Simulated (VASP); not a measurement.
Input of a VASP 6.6.1 run:

INCAR

```
SYSTEM = FeO
  PREC = Accurate
  ENCUT = 600
  EDIFF = 1E-6
  ISMEAR = -1
  SIGMA = 0.15
  LREAL = .FALSE.
  LASPH = .TRUE.
  NELM = 200
  ALGO = Normal
  ISIF = 2
  LWAVE = .FALSE.
  LCHARG = .FALSE.
  ISPIN = 2
  MAGMOM = 2.4 0
  LORBIT = 11
  LMAXMIX = 4
  GGA = CA
  NBANDS = 18
  GGA_COMPAT = .FALSE.
```

File KPOINTS:

```
Automatic mesh
0
G
  11 11 11
  0 0 0
```

Contents of POSCAR:

```
FeO
1.0
    0.0000000000      2.1113998987      2.1113998987
    2.1113998987      0.0000000000      2.1113998987
    2.1113998987      2.1113998987      0.0000000000
Fe O
1 1
Direct
    0.0000000000      0.0000000000      0.0000000000
    0.5000000000      0.5000000000      0.5000000000
```

Potentials or basis: VASP PAW LDA potentials, release 64 (Fe, O).

Launch:

```sh
$ cat potpaw_LDA.64/Fe/POTCAR potpaw_LDA.64/O/POTCAR > POTCAR
$ mpirun -np 1 vasp_std > vasp.out
```

Question: What does it give for the pressure?

Answer: -7.0 GPa.

Question: What does it give for the site moments?

Answer: Fe +3.38; O +0.27 μB.

Question: Estimate the net moment.

Answer: 3.74 μB per cell.

Caveat: the cell stands under tension; a cell with one magnetic atom can't hold antiferromagnetic order, which such compounds often take.

Cost: the LDA single point behind this (2 atoms in its input) took 31 s (wall time) on one MPI rank of Intel Xeon 8481C. The host was shared with other jobs.
